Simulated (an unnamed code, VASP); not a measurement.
NbSnTe4 in VASP and in the unnamed code

```
Nb Sn Te
1.0
     6.10380    0.00000    0.00000
     0.00000    6.10380    0.00000
     0.00000    0.00000    5.56449
Nb Sn Te
1 1 4
Cartesian
  3.0519 3.0519 2.7822
  0.0000 0.0000 0.0000
  3.0519 3.0519 0.0000
  0.0000 3.0519 0.0000
  3.0519 0.0000 0.0000
  0.0000 0.0000 2.7822
```

Alike in both runs: functional PBE; k mesh 4 × 4 × 4; occupations gaussian, width 0.1 eV; no spin polarisation.

The unnamed code relaxed the structure, and its values are those at the end. VASP's run is a single point on that final structure, the one shown.

|  | VASP | unnamed code |
| --- | --- | --- |
| version | VASP 6.6.1 | unnamed code |
| potentials or method | VASP PAW PBE potentials, release 64 (Nb_sv, Sn_d, Te) | scalar-relativistic, plane waves, PAW |
| plane-wave cutoff (eV) | 520 | 420 |
| valence electrons in the cell | 51 | 91 |

```tsv
	VASP	unnamed code	unnamed code less VASP
gap on the k mesh at the Fermi level (eV)	none	none	-
pressure (GPa)	0.0	0.0	+0.03
```

A gap of «none» marks a metal or a gap that the smearing closes. VASP's potentials hold 51 valence electrons a cell and the unnamed code's 91, so a difference there can come from the potentials and not from the codes.

Neither program's run includes spin-orbit coupling.

Cost of the runs:

|  | VASP | unnamed code |
| --- | --- | --- |
| wall time | not given | 157 s |
| run on | 1 core | 1 thread |
| processor | Intel Xeon 6975P-C (Granite Rapids) | Arm Neoverse V2 |
| launch command | `mpirun -np 1 vasp_std > vasp.out` | `dft run input.yaml --threads 1 --pin off --max-ram 2560MiB --backend cpu --events-out ev --progress --plain --runs-dir out` |

Each run was timed once on a shared host, so it is rough. The unnamed code's time covers its whole relaxation, of 11 steps. The unnamed code was a development build. These times show the scale of the cost.
